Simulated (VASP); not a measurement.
Here is a VASP 6.6.1 calculation.

The input POSCAR:

```
MgB2
1.0
    3.0693994717      0.0000000000      0.0000000000
   -1.5346997359      2.6581779169      0.0000000000
    0.0000000000      0.0000000000      3.5082967609
Mg B
1 2
Direct
    0.0000000000      0.0000000000      0.0000000000
    0.3333333333      0.6666666667      0.5000000000
    0.6666666667      0.3333333333      0.5000000000
```

File INCAR.step1:

```
SYSTEM = MgB2
PREC = Accurate ; ENCUT = 920
ISMEAR = 0 ; SIGMA = 0.1
LREAL = .FALSE. ; LASPH = .TRUE.
NELM = 120 ; NBANDS = 15
GGA = PE ; ALGO = Normal
EDIFF = 1E-5 ; LWAVE = .TRUE.
LCHARG = .FALSE. ; GGA_COMPAT = .FALSE.
```

The input INCAR.step2:

```
SYSTEM = MgB2
PREC = Accurate ; ENCUT = 920
EDIFF = 1E-6 ; ISMEAR = 0
SIGMA = 0.1 ; LREAL = .FALSE.
LASPH = .TRUE. ; NELM = 120
ALGO = Normal ; ISIF = 2
LWAVE = .FALSE. ; LCHARG = .FALSE.
METAGGA = R2SCAN ; LMIXTAU = .TRUE.
NBANDS = 15 ; ISTART = 1
GGA_COMPAT = .FALSE.
```

Contents of KPOINTS:

```
Automatic mesh
0
G
  18 18 12
  0 0 0
```

Potentials or basis: VASP PAW PBE potentials, release 64 (Mg_sv, B).

Command:

```console
$ cat potpaw_PBE.64/Mg_sv/POTCAR potpaw_PBE.64/B/POTCAR > POTCAR
$ cp INCAR.step1 INCAR
$ mpirun -np 1 vasp_std > vasp.out
$ cp INCAR.step2 INCAR
$ mpirun -np 1 vasp_std > vasp.out
```

(1) Estimate the band gap on the k mesh.

(2) Estimate the pressure.

Results:

(1) zero (bands 8 and 9 overlap by 4.01 eV).

(2) 0.3 GPa.

Caveat: the PAW data sets were made with another functional, which shifts forces and pressure a little.

Time and hardware: the r2SCAN single point behind this (3 atoms in its input) took 14 min of wall time on one MPI rank of AMD EPYC 7R13 (Zen 3). The host was shared with other jobs, which can slow a run.
